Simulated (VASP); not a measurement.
System: HfO2, a slab with vacuum.

```xyz
3
Lattice="3.2321 0.0000 0.0000 -1.6161 2.7991 0.0000 0.0000 0.0000 29.2760" Properties=species:S:1:pos:R:3 pbc="T T T"
Hf    0.0000    0.0000    9.0000
O     0.0000    1.8661    9.9596
O     1.6161    0.9330    8.0404
```

Program: VASP 6.6.1. Alike in all runs: task single point; no spin polarisation; cell as given; k mesh 12 × 12 × 1; cutoff (eV) 520.

Q: Order these runs on this cell by their band gap on the k mesh, lowest first.
A. level LDA; potentials or basis VASP PAW LDA potentials, release 64 (Hf_pv, O); smearing gaussian 0.01 eV
B. level r2SCAN; potentials or basis VASP PAW PBE potentials, release 64 (Hf_pv, O); smearing gaussian 0.01 eV
C. level PBE; potentials or basis VASP PAW PBE potentials, release 64 (Hf_pv, O); smearing fermi-dirac 0.02 eV

A: A (4.79 eV), C (4.94 eV), B (5.48 eV).

Caveats: spin-orbit coupling is left out, which moves the levels of the heavy elements.

A k mesh can miss the band edges.

Wall time of the runs with 3 atoms in the input: PBE single point, 69 s; LDA single point, 71 s; r2SCAN single point, 8 min. They ran on one MPI rank of AMD EPYC 9R45 (Zen 5). The times give a sense of scale, and aren't a controlled comparison. The hosts were shared, so the times are rough.
